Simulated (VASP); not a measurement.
# Tc12H (a cell with a defect) in VASP: single point with PBE+D3(BJ)

Aim: the single point of Tc12H (a cell with a defect) with PBE+D3(BJ).

Program: VASP 6.6.1. These are calculated values, not measurements. Logs are shortened: lines on timing, memory, paths and dates and some standing lists are left out, and cuts for length are marked.

**1. The cell of the first run**

The cell holds a defect, 13 atoms: a = 5.480 Å, b = 8.220 Å, c = 4.395 Å, α = 90.00°, β = 90.00°, γ = 120.00°.

**2. Single point, PBE+D3(BJ)**

INCAR

```
ALGO = Normal
EDIFF = 1E-6
ENCUT = 520
GGA = PE
ISIF = 2
ISMEAR = -1
IVDW = 12
LASPH = True
LCHARG = False
LREAL = False
LWAVE = False
NBANDS = 90
NELM = 100
PREC = Accurate
SIGMA = 0.15
```

KPOINTS

```
k-points
0
Gamma
  4 3 4
```

POSCAR

```
Tc12H
1.0
    5.4800000000      0.0000000000      0.0000000000
   -4.1100000000      7.1187290000      0.0000000000
    0.0000000000      0.0000000000      4.3949600000
Tc H
12 1
Direct
   -0.0127875771      0.0205654689      0.0056655806
    0.1776948550      0.2208680791      0.4575240730
    0.0485811106      0.3482784638     -0.0179978885
    0.1438146515      0.5768866886      0.4979112438
   -0.0176155650      0.6644444535      0.0438684311
    0.1412365001      0.8724029247      0.4763865883
    0.4940650978     -0.0215628380     -0.0141980814
    0.7067763406      0.2187188190      0.4612328667
    0.5389237942      0.3131879300      0.0247556292
    0.6144585169      0.5368935943      0.5165234723
    0.5063671878      0.6867377589      0.0506716785
    0.6521841529      0.8929122038      0.4980705171
    0.3747882562      0.1154840984      0.7639887508
```

Potentials or basis: VASP PAW PBE potentials, release 64 (Tc_pv, H).

On the command line:

```sh
cat potpaw_PBE.64/Tc_pv/POTCAR potpaw_PBE.64/H/POTCAR > POTCAR
mpirun -np 1 vasp_std > vasp.out
```

OUTCAR:

```text
EDIFF = 1E-6
   ENCUT = 520
   GGA = PE
   ISIF = 2
   ISMEAR = -1
   IVDW = 12
   LASPH = True
   LREAL = False
   NELM = 100
   PREC = Accurate
 IVDW          = 12

 ion  position               nearest neighbor table
   1  0.987  0.021  0.006-  13 2.14   2 2.45   3 2.54   7 2.55  12 2.69  11 2.70   6 2.74  12 2.74
                             9 2.77   2 2.81   5 2.92   6 2.94   7 2.97   8 3.40
   2  0.178  0.221  0.458-   1 2.45  10 2.52   9 2.57   8 2.57   3 2.59   3 2.77   6 2.77  12 2.80
                             1 2.81   8 2.91   4 3.03   9 3.03
   3  0.049  0.348  0.982-   1 2.54   2 2.59   8 2.66   9 2.67  11 2.67   4 2.71   2 2.77   8 2.81
                             5 2.81   4 2.82   9 2.85   7 3.04  10 3.38
   4  0.144  0.577  0.498-   5 2.43   6 2.44  11 2.61  12 2.70   3 2.71   8 2.72  10 2.75  10 2.76
                             5 2.77   3 2.82  11 2.98   2 3.03
   5  0.982  0.664  0.044-   6 2.41   4 2.43   9 2.69  11 2.71   7 2.71  10 2.71   4 2.77  11 2.78
                             3 2.81   6 2.90  10 2.90   1 2.92
   6  0.141  0.872  0.476-   5 2.41   4 2.44  12 2.72   7 2.73   1 2.74  12 2.77   2 2.77   7 2.80
                            10 2.83   5 2.90   1 2.94   8 2.98
   7  0.494  0.978  0.986-  13 1.84  11 2.45  12 2.54   1 2.55  12 2.63   9 2.64   8 2.71   5 2.71
                             6 2.73   6 2.80   8 2.88   1 2.97   3 3.04
   8  0.707  0.219  0.461-  13 2.06   9 2.42  12 2.55   2 2.57   3 2.66   7 2.71   4 2.72   3 2.81
                             7 2.88   9 2.88   2 2.91  10 2.91   6 2.98   1 3.40
   9  0.539  0.313  0.025-  13 1.82   8 2.42   2 2.57   7 2.64   3 2.67   5 2.69  10 2.73   1 2.77
                            10 2.79   3 2.85   8 2.88   2 3.03  11 3.17
  10  0.614  0.537  0.517-   2 2.52  11 2.61   5 2.71   9 2.73   4 2.75   4 2.76   9 2.79  12 2.83
                             6 2.83  11 2.85   5 2.90   8 2.91   3 3.38
  11  0.506  0.687  0.051-   7 2.45  12 2.45  10 2.61   4 2.61   3 2.67   1 2.70   5 2.71   5 2.78
                            12 2.84  10 2.85   4 2.98   9 3.17
  12  0.652  0.893  0.498-  11 2.45   7 2.54   8 2.55   7 2.63   1 2.69   4 2.70   6 2.72   1 2.74
                             6 2.77   2 2.80  10 2.83  11 2.84
  13  0.375  0.115  0.764-   9 1.82   7 1.84   8 2.06   1 2.14

  LATTYP: Found a simple monoclinic cell.
 ALAT       =     5.4800000000
 B/A-ratio  =     0.8020000000
 C/A-ratio  =     1.3228756879
 COS(beta)  =    -0.1889822319

  Lattice vectors:

 A1 = (   5.4800000000,   0.0000000000,   0.0000000000)
 A2 = (   0.0000000000,   0.0000000000,   4.3949600000)
 A3 = (  -1.3700000000,  -7.1187290000,   0.0000000000)

Analysis of symmetry for initial positions (statically):
=====================================================================
 Subroutine PRICEL returns:
 Original cell was already a primitive cell.

 Routine SETGRP: Setting up the symmetry group for a
 simple monoclinic supercell.

 Subroutine GETGRP returns: Found  1 space group operations
 (whereof  1 operations were pure point group operations)
 out of a pool of  4 trial point group operations.

The static configuration has the point symmetry C_1 .

Analysis of symmetry for dynamics (positions and initial velocities):
=====================================================================
 Subroutine PRICEL returns:
 Original cell was already a primitive cell.

 Routine SETGRP: Setting up the symmetry group for a
 simple monoclinic supercell.

 Subroutine GETGRP returns: Found  1 space group operations
 (whereof  1 operations were pure point group operations)
 out of a pool of  4 trial point group operations.

The dynamic configuration has the point symmetry C_1 .

 Subroutine INISYM returns: Found  1 space group operations
 (whereof  1 operations are pure point group operations),
 and found     1 'primitive' translations

----------------------------------------------------------------------------------------

                                     Primitive cell

  volume of cell :     171.4502

  direct lattice vectors                    reciprocal lattice vectors
     5.480000000  0.000000000  0.000000000     0.182481752  0.105355886  0.000000000
    -4.110000000  7.118729000  0.000000000     0.000000000  0.140474514  0.000000000
     0.000000000  0.000000000  4.394960000     0.000000000  0.000000000  0.227533356

  length of vectors
     5.480000000  8.220000157  4.394960000     0.210711776  0.140474514  0.227533356

  position of ions in fractional coordinates (direct lattice)
     0.987212423  0.020565469  0.005665581
     0.177694855  0.220868079  0.457524073
     0.048581111  0.348278464  0.982002112
     0.143814652  0.576886689  0.497911244
     0.982384435  0.664444454  0.043868431
     0.141236500  0.872402925  0.476386588
     0.494065098  0.978437162  0.985801919
     0.706776341  0.218718819  0.461232867
     0.538923794  0.313187930  0.024755629
     0.614458517  0.536893594  0.516523472
     0.506367188  0.686737759  0.050671679
     0.652184153  0.892912204  0.498070517
     0.374788256  0.115484098  0.763988751

  ion indices of the primitive-cell ions
   primitive index   ion index
                 1           1
                 2           2
                 3           3
                 4           4
                 5           5
                 6           6
                 7           7
                 8           8
                 9           9
                10          10
                11          11
                12          12
                13          13

----------------------------------------------------------------------------------------

 KPOINTS: k-points

Automatic generation of k-mesh.
 Grid dimensions read from file:
 generate k-points for:    4    3    4

 Generating k-lattice:

  Cartesian coordinates                     Fractional coordinates (reciprocal lattice)
     0.045620438  0.026338971  0.000000000     0.250000000  0.000000000  0.000000000
     0.000000000  0.046824838  0.000000000     0.000000000  0.333333333  0.000000000
     0.000000000  0.000000000  0.056883339     0.000000000  0.000000000  0.250000000

  Length of vectors
     0.052677944  0.046824838  0.056883339

  Shift w.r.t. Gamma in fractional coordinates (k-lattice)
     0.000000000  0.000000000  0.000000000

 Subroutine IBZKPT returns following result:
 ===========================================

 Found     26 irreducible k-points:

 Following reciprocal coordinates:
            Coordinates               Weight
  0.000000  0.000000  0.000000      1.000000
  0.250000  0.000000  0.000000      2.000000
  0.500000  0.000000  0.000000      1.000000
  0.000000  0.333333  0.000000      2.000000
  0.250000  0.333333  0.000000      2.000000
  0.500000  0.333333  0.000000      2.000000
[... 16 lines left out ...]
  0.000000  0.333333  0.500000      2.000000
  0.250000  0.333333  0.500000      2.000000
 [... further k-points ...]
   k-points           NKPTS =     26   k-points in BZ     NKDIM =     26   number of bands    NBANDS=     90
   number of dos      NEDOS =    301   number of ions     NIONS =     13
   total plane-waves  NPLWV =  96768
   dimension x,y,z NGX =    42 NGY =   64 NGZ =   36
   dimension x,y,z NGXF=    84 NGYF=  128 NGZF=   72
   ions per type =              12   1
   NGX,Y,Z   is equivalent  to a cutoff of  12.74, 12.94, 13.62 a.u.
   NGXF,Y,Z  is equivalent  to a cutoff of  25.48, 25.89, 27.24 a.u.
 SYSTEM =  unknown system
   PREC   = accura    normal or accurate (medium, high low for compatibility)
   ISTART =      0    job   : 0-new  1-cont  2-samecut
   ICHARG =      2    charge: 1-file 2-atom 10-const
   ISPIN  =      1    spin polarized calculation?
   LNONCOLLINEAR =      F non collinear calculations
   LSORBIT =      F    spin-orbit coupling
   LASPH  =      T    aspherical Exc in radial PAW
   ENCUT  =  520.0 eV  38.22 Ry    6.18 a.u.  10.19 15.28  8.17*2*pi/ulx,y,z
   NELM   =    100;   NELMIN=  2; NELMDL= -5     # of ELM steps
   EDIFF  = 0.1E-05   stopping-criterion for ELM
   LREAL  =      F    real-space projection
   EDIFFG = 0.1E-04   stopping-criterion for IOM
   NSW    =      0    number of steps for IOM
   IBRION =     -1    ionic relax: 0-MD 1-quasi-New 2-CG
   NFREE  =      0    steps in history (QN), initial steepest desc. (CG)
   ISIF   =      2    stress and relaxation
   ISYM   =      2    0-nonsym 1-usesym 2-fastsym
   POTIM  = 0.5000    time-step for ionic-motion
   TEBEG  =    0.0;   TEEND  =   0.0 temperature during run
   PSTRESS=    0.0 pullay stress
   NELECT =     157.0000    total number of electrons
   NUPDOWN=      -1.0000    fix difference up-down
   EMIN   =  10.00;   EMAX   =-10.00  energy-range for DOS
   EFERMI =   0.00;   METHOD = LEGACY
   ISMEAR =    -1;   SIGMA  =   0.15  broadening in eV -4-tet -1-fermi 0-gaus
   EFERMI_NEDOS =   21; number of points for ismear=-14 and -15
   IALGO  =     38    algorithm
   IMIX   =      4    mixing-type and parameters
     AMIX     =   0.40;   BMIX     =  1.00
     AMIX_MAG =   1.60;   BMIX_MAG =  1.00
  volume/ion in A,a.u.               =      13.19        89.00
  Fermi-wavevector in a.u.,A,eV,Ry     =   1.589750  3.004191 34.386057  2.527304
  Thomas-Fermi vector in A             =   2.688551
   LORBIT       =      0    0 simple, 1 ext, 2 COOP (PROOUT), +10 PAW based schemes
   GGA     = PE    functional components
   LHFCALC =     F    Hartree Fock is set to
   AEXX    =    0.0000 exact exchange contribution
   IVDW    =    12    specifies the selected vdW correction
   LEPSILON=     F    determine dielectric tensor
   LRPA    =     F    only Hartree local field effects (RPA)
 non-spin polarized calculation
  energy-cutoff  :      520.00
  volume of cell :      171.45
 maximum number of plane-waves:      4640
 NGX is ok and might be reduce to    42

 number of electron     156.9999998 magnetization

 Free energy of the ion-electron system (eV)
  ---------------------------------------------------
  ext. energy  EPLUGINS =         0.00000000
  ---------------------------------------------------
  free energy    TOTEN  =      -125.68265021 eV

  energy without entropy =     -124.80580593  energy(sigma->0) =     -125.24422807

 E-fermi :  13.0054     XC(G=0): -13.8251

 val. band max:       13.0026863322   @ k =   0.5000   0.3333   0.2500
 cond. band min:      13.0087272717   @ k =   0.5000   0.0000   0.0000
 fundamental gap:      0.0060409395
 Fermi energy:        13.0053899906

 k-point     1 :       0.0000    0.0000    0.0000
  band No.  band energies     occupation
      1     -26.8282      2.00000
      2     -26.6772      2.00000
      3     -26.6060      2.00000
      4     -26.5854      2.00000
      5     -26.5170      2.00000
      6     -26.4576      2.00000
[... 82 lines left out ...]
     89      15.0672      0.00000
     90      15.3466      0.00000

 k-point     2 :       0.2500    0.0000    0.0000
  band No.  band energies     occupation
      1     -26.7919      2.00000
      2     -26.6640      2.00000
      3     -26.5809      2.00000
      4     -26.5532      2.00000
      5     -26.4537      2.00000
      6     -26.4412      2.00000
[... 2035 lines left out ...]
     89      14.9179      0.00001
     90      15.1038      0.00000

 k-point    24 :       0.2500    0.3333    0.5000
  band No.  band energies     occupation
      1     -26.8197      2.00000
      2     -26.7766      2.00000
      3     -26.6728      2.00000
      4     -26.5742      2.00000
      5     -26.5190      2.00000
      6     -26.4784      2.00000
[... 82 lines left out ...]
     89      14.9201      0.00001
     90      15.1420      0.00000

 [... further k-points ...]

------------------------ aborting loop because EDIFF is reached ----------------------------------------

 Edisp (eV)   -7.86861

 E8    (eV) :    -3.6230

  FORCE on cell =-STRESS in cart. coord.  units (eV):
  Direction    XX          YY          ZZ          XY          YZ          ZX
  --------------------------------------------------------------------------------------
  -------------------------------------------------------------------------------------
  Total       4.76045    11.76531     8.72545    -5.70611     2.35204     3.95269
  in kB      44.48575   109.94516    81.53812   -53.32279    21.97946    36.93729
  external pressure =       78.66 kB  Pullay stress =        0.00 kB

 VOLUME and BASIS-vectors are now :
 -----------------------------------------------------------------------------
  energy-cutoff  :      520.00
  volume of cell :      171.45
      direct lattice vectors                 reciprocal lattice vectors
     5.480000000  0.000000000  0.000000000     0.182481752  0.105355886  0.000000000
    -4.110000000  7.118729000  0.000000000     0.000000000  0.140474514  0.000000000
     0.000000000  0.000000000  4.394960000     0.000000000  0.000000000  0.227533356

 POSITION                                       TOTAL-FORCE (eV/Angst)
 -----------------------------------------------------------------------------------
      5.32540      0.14640      0.02490         1.860797     -1.737314     -0.925540
      0.06600      1.57230      2.01080         0.344911      0.059522      1.805136
     -1.16520      2.47930      4.31586        -0.749812      0.724467     -0.421031
     -1.58290      4.10670      2.18830         1.911928     -1.923832      1.036253
      2.65260      4.73000      0.19280        -0.593445     -0.231524     -2.629538
     -2.81160      6.21040      2.09370        -0.648013      2.171512      1.016354
     -1.31390      6.96523      4.33256        -1.629787      1.043441      0.608785
      2.97420      1.55700      2.02710        -1.105767      0.614356      1.625844
      1.66610      2.22950      0.10880        -1.361450      1.834590     -1.152083
      1.16060      3.82200      2.27010         0.723221      0.526167      0.918407
     -0.04760      4.88870      0.22270         0.947033     -2.298883     -1.573370
     -0.09590      6.35640      2.18900         0.859036     -0.593268      0.386048
      1.57920      0.82210      3.35770        -0.558653     -0.189234     -0.695267
 -----------------------------------------------------------------------------------
    total drift:                               -0.000029      0.000004     -0.000053

  FREE ENERGIE OF THE ION-ELECTRON SYSTEM (eV)
  ---------------------------------------------------
  free  energy   TOTEN  =      -133.5512641308 eV

  energy  without entropy=     -132.6744198491  energy(sigma->0) =     -133.11284199
```

Wall time 11 min (1 thread of Intel Xeon 8481C, shared host); peak memory 0.46 GiB.

Results:

```
Free energy                : -133.5513 eV
Pressure                   : 7.9 GPa
Largest force              : 2.942 eV/Å
Band gap on the k mesh     : zero (an odd number of electrons rules out a gap without spin polarisation)
Dispersion energy per atom : -0.605 eV
```

Forces on the atoms (eV/Å):
```
Tc   1.861 -1.737 -0.926
Tc   0.345  0.060  1.805
Tc  -0.750  0.724 -0.421
Tc   1.912 -1.924  1.036
Tc  -0.593 -0.232 -2.630
Tc  -0.648  2.172  1.016
Tc  -1.630  1.043  0.609
Tc  -1.106  0.614  1.626
Tc  -1.361  1.835 -1.152
Tc   0.723  0.526  0.918
Tc   0.947 -2.299 -1.573
Tc   0.859 -0.593  0.386
H   -0.559 -0.189 -0.695
```
